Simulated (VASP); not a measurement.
# Be2P (P4/nmm) in VASP: settings compared

Be2P is run at these levels: PBE+D3(BJ), PBE+D4; tasks: single point.

Everything below comes from runs of VASP 6.6.1. Logs are shortened: lines on timing, memory, paths and dates and some standing lists are left out, and cuts for length are marked.

## (1) The cell of the first run

It takes space group P4/nmm (No. 129, tetragonal). Conventional cell: a = 3.263 Å, b = 3.263 Å, c = 5.762 Å, α = 90.00°, β = 90.00°, γ = 90.00°. Within 3.0 Å of Be (site symmetry -4m2) lie 4 P at 2.27 Å and 8 Be at 2.31 to 2.48 Å. Within 3.1 Å of Be (site symmetry 4mm) lie 5 P at 2.30 to 2.33 Å and 8 Be at 2.48 to 3.06 Å. P (site symmetry 4mm) has 9 Be at 2.27 to 2.33 Å within 3.0 Å.

## (2) Single point, PBE+D3(BJ)

Input file INCAR:

```
SYSTEM = Be2P
PREC = Accurate
ENCUT = 600
EDIFF = 1E-6
ISMEAR = -1
SIGMA = 0.05
LREAL = .FALSE.
LASPH = .TRUE.
NELM = 120
ALGO = Normal
ISIF = 2
LWAVE = .FALSE.
LCHARG = .TRUE.
GGA = PE
IVDW = 12
LELF = .TRUE.
LVHAR = .TRUE.
NBANDS = 18
GGA_COMPAT = .FALSE.
```

Input file KPOINTS:

```
Automatic mesh
0
G
  6 6 3
  0 0 0
```

Input file POSCAR:

```
Be2P
1.0
    3.2630740000      0.0000000000      0.0000000000
    0.0000000000      3.2630740000      0.0000000000
    0.0000000000      0.0000000000      5.7623140000
Be P
4 2
Direct
    0.0000000000      0.0000000000      0.0000000000
    0.5000000000      0.5000000000      0.0000000000
    0.5000000000      0.0000000000      0.6750000000
    0.0000000000      0.5000000000      0.3250000000
    0.5000000000      0.0000000000      0.2750000000
    0.0000000000      0.5000000000      0.7250000000
```

Potentials or basis: VASP PAW PBE potentials, release 64 (Be, P).

Run with:

```sh
$ cat potpaw_PBE.64/Be/POTCAR potpaw_PBE.64/P/POTCAR > POTCAR
$ mpirun -np 1 vasp_std > vasp.out
```

OUTCAR:

```text
SYSTEM = Be2P
   PREC = Accurate
   ENCUT = 600
   EDIFF = 1E-6
   ISMEAR = -1
   LREAL = .FALSE.
   LASPH = .TRUE.
   NELM = 120
   ISIF = 2
   GGA = PE
   IVDW = 12
 IVDW          = 12

 ion  position               nearest neighbor table
   1  0.000  0.000  0.000-   5 2.27   6 2.27   6 2.27   5 2.27   2 2.31   2 2.31   2 2.31   2 2.31

   2  0.500  0.500  0.000-   5 2.27   6 2.27   5 2.27   6 2.27   1 2.31   1 2.31   1 2.31   1 2.31

   3  0.500  0.000  0.675-   5 2.30   6 2.33   6 2.33   6 2.33   6 2.33
   4  0.000  0.500  0.325-   6 2.30   5 2.33   5 2.33   5 2.33   5 2.33
   5  0.500  0.000  0.275-   1 2.27   2 2.27   2 2.27   1 2.27   3 2.30   4 2.33   4 2.33   4 2.33
                             4 2.33
   6  0.000  0.500  0.725-   1 2.27   2 2.27   1 2.27   2 2.27   4 2.30   3 2.33   3 2.33   3 2.33
                             3 2.33

  LATTYP: Found a simple tetragonal cell.
 ALAT       =     3.2630740000
 C/A-ratio  =     1.7659158205

  Lattice vectors:

 A1 = (   3.2630740000,   0.0000000000,   0.0000000000)
 A2 = (   0.0000000000,   3.2630740000,   0.0000000000)
 A3 = (   0.0000000000,   0.0000000000,   5.7623140000)

Analysis of symmetry for initial positions (statically):
=====================================================================
 Subroutine PRICEL returns:
 Original cell was already a primitive cell.

 Routine SETGRP: Setting up the symmetry group for a
 simple tetragonal supercell.

 Subroutine GETGRP returns: Found 16 space group operations
 (whereof  8 operations were pure point group operations)
 out of a pool of 16 trial point group operations.

The static configuration has the point symmetry D_2d.
 The point group associated with its full space group is D_4h.

Analysis of symmetry for dynamics (positions and initial velocities):
=====================================================================
 Subroutine PRICEL returns:
 Original cell was already a primitive cell.

 Routine SETGRP: Setting up the symmetry group for a
 simple tetragonal supercell.

 Subroutine GETGRP returns: Found 16 space group operations
 (whereof  8 operations were pure point group operations)
 out of a pool of 16 trial point group operations.

The dynamic configuration has the point symmetry D_2d.
 The point group associated with its full space group is D_4h.

 Subroutine INISYM returns: Found 16 space group operations
 (whereof  8 operations are pure point group operations),
 and found     1 'primitive' translations

----------------------------------------------------------------------------------------

                                     Primitive cell

  volume of cell :      61.3551

  direct lattice vectors                    reciprocal lattice vectors
     3.263074000  0.000000000  0.000000000     0.306459492  0.000000000  0.000000000
     0.000000000  3.263074000  0.000000000     0.000000000  0.306459492  0.000000000
     0.000000000  0.000000000  5.762314000     0.000000000  0.000000000  0.173541393

  length of vectors
     3.263074000  3.263074000  5.762314000     0.306459492  0.306459492  0.173541393

  position of ions in fractional coordinates (direct lattice)
     0.000000000  0.000000000  0.000000000
     0.500000000  0.500000000  0.000000000
     0.500000000  0.000000000  0.675000000
     0.000000000  0.500000000  0.325000000
     0.500000000  0.000000000  0.275000000
     0.000000000  0.500000000  0.725000000

  ion indices of the primitive-cell ions
   primitive index   ion index
                 1           1
                 2           2
                 3           3
                 4           4
                 5           5
                 6           6

----------------------------------------------------------------------------------------

 KPOINTS: Automatic mesh

Automatic generation of k-mesh.
 Grid dimensions read from file:
 generate k-points for:    6    6    3

 Generating k-lattice:

  Cartesian coordinates                     Fractional coordinates (reciprocal lattice)
     0.051076582  0.000000000  0.000000000     0.166666667  0.000000000  0.000000000
     0.000000000  0.051076582  0.000000000     0.000000000  0.166666667  0.000000000
     0.000000000  0.000000000  0.057847131     0.000000000  0.000000000  0.333333333

  Length of vectors
     0.051076582  0.051076582  0.057847131

  Shift w.r.t. Gamma in fractional coordinates (k-lattice)
     0.000000000  0.000000000  0.000000000

 Subroutine IBZKPT returns following result:
 ===========================================

 Found     20 irreducible k-points:

 Following reciprocal coordinates:
            Coordinates               Weight
  0.000000  0.000000  0.000000      1.000000
  0.166667  0.000000  0.000000      4.000000
  0.333333  0.000000  0.000000      4.000000
  0.500000  0.000000  0.000000      2.000000
  0.166667  0.166667  0.000000      4.000000
  0.333333  0.166667  0.000000      8.000000
[... 12 lines left out ...]
  0.500000  0.333333  0.333333      8.000000
  0.500000  0.500000  0.333333      2.000000
   k-points           NKPTS =     20   k-points in BZ     NKDIM =     20   number of bands    NBANDS=     18
   number of dos      NEDOS =    301   number of ions     NIONS =      6
   total plane-waves  NPLWV =  37632
   dimension x,y,z NGX =    28 NGY =   28 NGZ =   48
   dimension x,y,z NGXF=    56 NGYF=   56 NGZF=   96
   ions per type =               4   2
   NGX,Y,Z   is equivalent  to a cutoff of  14.27, 14.27, 13.85 a.u.
   NGXF,Y,Z  is equivalent  to a cutoff of  28.53, 28.53, 27.70 a.u.
 SYSTEM =  Be2P
   PREC   = accura    normal or accurate (medium, high low for compatibility)
   ISTART =      0    job   : 0-new  1-cont  2-samecut
   ICHARG =      2    charge: 1-file 2-atom 10-const
   ISPIN  =      1    spin polarized calculation?
   LNONCOLLINEAR =      F non collinear calculations
   LSORBIT =      F    spin-orbit coupling
   LASPH  =      T    aspherical Exc in radial PAW
   ENCUT  =  600.0 eV  44.10 Ry    6.64 a.u.   6.52  6.52 11.51*2*pi/ulx,y,z
   NELM   =    120;   NELMIN=  2; NELMDL= -5     # of ELM steps
   EDIFF  = 0.1E-05   stopping-criterion for ELM
   LREAL  =      F    real-space projection
[... 7 lines left out ...]
   TEBEG  =    0.0;   TEEND  =   0.0 temperature during run
   PSTRESS=    0.0 pullay stress
   NELECT =      18.0000    total number of electrons
   NUPDOWN=      -1.0000    fix difference up-down
   EMIN   =  10.00;   EMAX   =-10.00  energy-range for DOS
   EFERMI =   0.00;   METHOD = LEGACY
   ISMEAR =    -1;   SIGMA  =   0.05  broadening in eV -4-tet -1-fermi 0-gaus
   EFERMI_NEDOS =   21; number of points for ismear=-14 and -15
   IALGO  =     38    algorithm
   IMIX   =      4    mixing-type and parameters
     AMIX     =   0.40;   BMIX     =  1.00
     AMIX_MAG =   1.60;   BMIX_MAG =  1.00
  volume/ion in A,a.u.               =      10.23        69.01
  Fermi-wavevector in a.u.,A,eV,Ry     =   1.087799  2.055642 16.099871  1.183307
  Thomas-Fermi vector in A             =   2.223967
   LORBIT       =      0    0 simple, 1 ext, 2 COOP (PROOUT), +10 PAW based schemes
   GGA     = PE    functional components
   LHFCALC =     F    Hartree Fock is set to
   AEXX    =    0.0000 exact exchange contribution
   IVDW    =    12    specifies the selected vdW correction
   LEPSILON=     F    determine dielectric tensor
   LRPA    =     F    only Hartree local field effects (RPA)
 non-spin polarized calculation
  energy-cutoff  :      600.00
  volume of cell :       61.36
 maximum number of plane-waves:      2087
 NGX is ok and might be reduce to    28

 number of electron      17.9999999 magnetization

 Free energy of the ion-electron system (eV)
  ---------------------------------------------------
  ext. energy  EPLUGINS =         0.00000000
  ---------------------------------------------------
  free energy    TOTEN  =       -24.96164423 eV

  energy without entropy =      -24.95619951  energy(sigma->0) =      -24.95892187

 E-fermi :   8.8258     XC(G=0): -10.8866

 val. band max:        8.7827047825   @ k =   0.3333   0.3333   0.0000
 cond. band min:       8.8660183171   @ k =   0.0000   0.0000   0.3333
 fundamental gap:      0.0833135346
 Fermi energy:         8.8257908518

 k-point     1 :       0.0000    0.0000    0.0000
  band No.  band energies     occupation
      1      -6.2001      2.00000
      2      -3.9736      2.00000
      3      -0.3100      2.00000
      4       4.6292      2.00000
      5       4.6292      2.00000
      6       6.8857      2.00000
[... 10 lines left out ...]
     17      16.8322      0.00000
     18      16.8322      0.00000

 k-point     2 :       0.1667    0.0000    0.0000
  band No.  band energies     occupation
      1      -5.8998      2.00000
      2      -3.7454      2.00000
      3      -0.0094      2.00000
      4       2.8131      2.00000
      5       4.9755      2.00000
      6       5.3274      2.00000
[... 10 lines left out ...]
     17      14.1467      0.00000
     18      16.5116      0.00000

 k-point     3 :       0.3333    0.0000    0.0000
  band No.  band energies     occupation
      1      -5.0398      2.00000
      2      -3.3426      2.00000
      3       0.7381      2.00000
      4       0.8611      2.00000
      5       2.6707      2.00000
      6       4.3234      2.00000
[... 10 lines left out ...]
     17      14.8099      0.00000
     18      15.8777      0.00000

 k-point     4 :       0.5000    0.0000    0.0000
  band No.  band energies     occupation
      1      -3.8620      2.00000
      2      -3.8620      2.00000
      3       0.6859      2.00000
      4       0.6859      2.00000
      5       2.4380      2.00000
      6       2.4380      2.00000
[... 10 lines left out ...]
     17      13.8219      0.00000
     18      13.8219      0.00000

 k-point     5 :       0.1667    0.1667    0.0000
  band No.  band energies     occupation
      1      -5.5983      2.00000
      2      -3.5098      2.00000
      3       0.2868      2.00000
      4       3.0293      2.00000
      5       3.2025      2.00000
      6       5.3414      2.00000
[... 10 lines left out ...]
     17      14.1620      0.00000
     18      14.6750      0.00000

 k-point     6 :       0.3333    0.1667    0.0000
  band No.  band energies     occupation
      1      -4.7354      2.00000
      2      -3.0767      2.00000
      3       1.0031      2.00000
      4       1.1437      2.00000
      5       2.8827      2.00000
      6       3.8237      2.00000
[... 223 lines left out ...]
 k-point    17 :       0.5000    0.1667    0.3333
  band No.  band energies     occupation
      1      -3.4773      2.00000
      2      -3.4773      2.00000
      3       0.1030      2.00000
      4       0.1030      2.00000
      5       4.1848      2.00000
      6       4.1848      2.00000
[... 10 lines left out ...]
     17      16.3084      0.00000
     18      16.3085      0.00000

 k-point    18 :       0.3333    0.3333    0.3333
  band No.  band energies     occupation
      1      -3.5908      2.00000
      2      -2.9165      2.00000
      3       1.3391      2.00000
      4       1.8142      2.00000
      5       2.2967      2.00000
      6       2.7650      2.00000
[... 10 lines left out ...]
     17      17.2442      0.00000
     18      18.0608      0.00000

 k-point    19 :       0.5000    0.3333    0.3333
  band No.  band energies     occupation
      1      -2.6734      2.00000
      2      -2.6734      2.00000
      3       0.8367      2.00000
      4       0.8367      2.00000
      5       2.8749      2.00000
      6       2.8749      2.00000
[... 10 lines left out ...]
     17      18.5480      0.00000
     18      18.5600      0.00000

 k-point    20 :       0.5000    0.5000    0.3333
  band No.  band energies     occupation
      1      -2.0302      2.00000
      2      -2.0302      2.00000
      3       1.1661      2.00000
      4       1.1661      2.00000
      5       2.1379      2.00000
      6       2.1379      2.00000
[... 10 lines left out ...]
     17      19.9125      0.00000
     18      19.9125      0.00000

------------------------ aborting loop because EDIFF is reached ----------------------------------------

 Edisp (eV)   -2.34521

 E8    (eV) :    -0.8438

  FORCE on cell =-STRESS in cart. coord.  units (eV):
  Direction    XX          YY          ZZ          XY          YZ          ZX
  --------------------------------------------------------------------------------------
  -------------------------------------------------------------------------------------
  Total      -0.14124    -0.14124    -2.00962     0.00000     0.00000    -0.00000
  in kB      -3.68826    -3.68826   -52.47769     0.00000     0.00000    -0.00000
  external pressure =      -19.95 kB  Pullay stress =        0.00 kB

 VOLUME and BASIS-vectors are now :
 -----------------------------------------------------------------------------
  energy-cutoff  :      600.00
  volume of cell :       61.36
      direct lattice vectors                 reciprocal lattice vectors
     3.263074000  0.000000000  0.000000000     0.306459492  0.000000000  0.000000000
     0.000000000  3.263074000  0.000000000     0.000000000  0.306459492  0.000000000
     0.000000000  0.000000000  5.762314000     0.000000000  0.000000000  0.173541393

 POSITION                                       TOTAL-FORCE (eV/Angst)
 -----------------------------------------------------------------------------------
      0.00000      0.00000      0.00000        -0.000000     -0.000000      0.000000
      1.63154      1.63154      0.00000        -0.000000      0.000000      0.000000
      1.63154      0.00000      3.88956         0.000000      0.000000      0.262644
      0.00000      1.63154      1.87275         0.000000      0.000000     -0.262644
      1.63154      0.00000      1.58464        -0.000000      0.000000      0.206000
      0.00000      1.63154      4.17768        -0.000000      0.000000     -0.206000
 -----------------------------------------------------------------------------------
    total drift:                               -0.000000     -0.000000      0.000000

  FREE ENERGIE OF THE ION-ELECTRON SYSTEM (eV)
  ---------------------------------------------------
  free  energy   TOTEN  =       -27.3068583650 eV

  energy  without entropy=      -27.3014136529  energy(sigma->0) =      -27.30413601
```

Run time: 21 s. Hardware: 1 thread of Intel Xeon 8481C, shared host; peak memory 0.19 GiB.

What came out:

* Free energy: -27.3069 eV
* Pressure: -2.0 GPa
* Largest force: 0.263 eV/Å
* Band gap on the k mesh: zero (bands 9 and 10 overlap by 4.67 eV)
* Dispersion energy per atom: -0.391 eV

Forces in eV/Å, atoms in the order of the input:
```
Be   0.000  0.000  0.000
Be   0.000  0.000  0.000
Be   0.000  0.000  0.263
Be   0.000  0.000 -0.263
P    0.000  0.000  0.206
P    0.000  0.000 -0.206
```

Stress tensor (GPa, compression positive):
```
-0.37  0.00  0.00
 0.00 -0.37  0.00
 0.00  0.00 -5.25
```

Levels at points of the mesh, in eV from the Fermi level:
```
           k point  band 7  band 8  band 9  band 10  band 11  band 12
(0.00, 0.00, 0.00)   -1.43   -1.43   -0.10     1.72     1.72     1.72
(0.50, 0.00, 0.00)   -1.33   -1.33    2.03     2.03     2.65     2.65
(0.50, 0.50, 0.00)   -5.41   -5.41   -2.64    -2.64    -0.52    -0.52
```

Caveat: the k points lie up to 0.36 Å⁻¹ apart, too coarse for converged energies and pressures of a metal; three body term missing.

## (3) Single point, PBE+D4

Input file INCAR:

```
SYSTEM = Be2P
  PREC = Accurate
  ENCUT = 600
  EDIFF = 1E-6
  ISMEAR = -1
  SIGMA = 0.1
  LREAL = .FALSE.
  LASPH = .TRUE.
  NELM = 120
  ALGO = Normal
  ISIF = 2
  LWAVE = .FALSE.
  LCHARG = .FALSE.
  GGA = PE
  IVDW = 13
  NBANDS = 18
  GGA_COMPAT = .FALSE.
```

KPOINTS is that of step 2.

POSCAR is that of step 2.

Potentials or basis: VASP PAW PBE potentials, release 64 (Be, P).

Run with:

```sh
$ cat potpaw_PBE.64/Be/POTCAR potpaw_PBE.64/P/POTCAR > POTCAR
$ mpirun -np 1 vasp_std > vasp.out
```

Wall time 17 s (1 thread of Intel Xeon 8481C, shared host); peak memory 0.18 GiB.

It converged, with:

```
Free energy                : -26.3540 eV
Pressure                   : 0.9 GPa
Largest force              : 0.268 eV/Å
Band gap on the k mesh     : zero (bands 9 and 10 overlap by 4.67 eV)
Dispersion energy per atom : -0.231 eV
```

Forces in eV/Å, atoms in the order of the input:
```
Be   0.000  0.000  0.000
Be   0.000  0.000  0.000
Be   0.000  0.000  0.268
Be   0.000  0.000 -0.268
P    0.000  0.000  0.196
P    0.000  0.000 -0.196
```

Stress tensor (GPa, compression positive):
```
 2.74  0.00  0.00
 0.00  2.74  0.00
 0.00  0.00 -2.72
```

Levels at points of the mesh, in eV from the Fermi level:
```
           k point  band 7  band 8  band 9  band 10  band 11  band 12
(0.00, 0.00, 0.00)   -1.46   -1.46   -0.13     1.69     1.69     1.69
(0.50, 0.00, 0.00)   -1.35   -1.35    2.00     2.00     2.62     2.62
(0.50, 0.50, 0.00)   -5.43   -5.43   -2.66    -2.66    -0.54    -0.54
```

Caveat: the k points lie up to 0.36 Å⁻¹ apart, too coarse for converged energies and pressures of a metal.

The gap in the log of VASP goes by the Fermi energy; the results here count the filled bands.